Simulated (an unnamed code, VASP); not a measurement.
## One calculation of TaMo2C3, two programs

```xyz
6
Lattice="3.0026 0.0000 0.0000 0.0000 3.0026 0.0000 0.0000 0.0000 8.2784" Properties=species:S:1:pos:R:3 pbc="T T T"
Ta    1.5013    1.5013    2.9267
Mo    0.0000    0.0000    5.1652
Mo    1.5013    1.5013    8.1967
C     0.0000    0.0000    2.9049
C     0.0000    1.5013    6.6878
C     1.5013    0.0000    6.6878
```

Alike in both runs: functional PBE; k mesh 12 × 12 × 6; occupations gaussian, width 0.1 eV; no spin polarisation.

The unnamed code relaxed the structure, and its values are those at the end. VASP's run is a single point on that final structure, the one shown.

```csv
,VASP,unnamed code
version,VASP 6.6.1,unnamed code
potentials or method,"VASP PAW PBE potentials, release 64 (Ta_pv, Mo_sv, C)","scalar-relativistic, plane waves, PAW"
plane-wave cutoff (eV),520,420
valence electrons in the cell,51,53
```

|  | VASP | unnamed code | unnamed code less VASP |
| --- | --- | --- | --- |
| gap on the k mesh at the Fermi level (eV) | none | none | - |
| pressure (GPa) | 0.4 | 0.0 | -0.41 |
| rms of the force components (eV/Å) | 0.006 | 0.001 | -0.0056 |

A gap of «none» marks a metal or a gap that the smearing closes. VASP's potentials hold 51 valence electrons a cell and the unnamed code's 53, so a difference there can come from the potentials and not from the codes.

Spin-orbit coupling is off throughout.

How long it took:

|  | unnamed code | VASP |
| --- | --- | --- |
| wall time | 225 s | not given |
| run on | 1 thread | 1 core |
| processor | Intel Xeon Platinum 8259CL (Skylake/Cascade Lake) | AMD EPYC 7R43 (Zen 3) |
| launch command | `dft run input.yaml --threads 1 --pin off --max-ram 2560MiB --backend cpu --events-out ev --progress --plain --runs-dir out` | `mpirun -np 1 vasp_std > vasp.out` |

Each run was timed once on a shared host, so it is rough. The unnamed code's time covers its whole relaxation, of 9 steps. The unnamed code was a development build. These times show the scale of the cost.
